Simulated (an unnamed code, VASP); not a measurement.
# Y2C: VASP beside the unnamed code

```
Y C
1.0
     1.42446    0.82241    4.36226
    -1.42446    0.82241    4.36226
     0.00000   -1.64482    4.36226
Y C
2 1
Direct
  0.23796 0.23796 0.23796
  0.76204 0.76204 0.76204
  0.00000 0.00000 0.00000
```

Alike in both runs: task electric field gradients; functional PBEsol; k mesh 12 × 12 × 12; occupations fermi-dirac, width 0.05 eV; no spin polarisation.

|  | VASP | unnamed code |
| --- | --- | --- |
| version | VASP 6.6.1 | unnamed code |
| potentials or method | VASP PAW PBE potentials, release 64 (Y_sv, C), cutoff 520 eV | all-electron PAW with datasets made for the crystal, scalar-relativistic |

|  | VASP | unnamed code | unnamed code less VASP |
| --- | --- | --- | --- |
| pressure (GPa) | 158.7 | 159.3 | +0.64 |
| traceless stress, the component that is largest in VASP (GPa) | -0.04 | -0.10 | -0.065 |
| rms of the force components (eV/Å) | 0.039 | 0.000 | -0.0387 |
| size of Vzz on the site where it differs most (V/Å²) | 7.1 | 6.8 | -0.28 |

VASP's potentials were made for PBE, not for PBEsol. Atom by atom the forces differ by 0.039 eV/Å (rms over components). Both programs put the cell under a high pressure, so it lies far from rest at this level. The unnamed code ran all-electron here, and VASP with PAW potentials.

Run times:

- unnamed code: 22 s of wall time on 1 thread of an Intel Xeon 6975P-C (Granite Rapids), started by `dft run input.yaml --threads 1 --pin off --max-ram 3072MiB --backend cpu --events-out ev --progress --plain --runs-dir out`.

Each run was timed once on a shared host, so it is rough. A run may also have computed things that aren't shown. The unnamed code was a development build. These times show the scale of the cost.
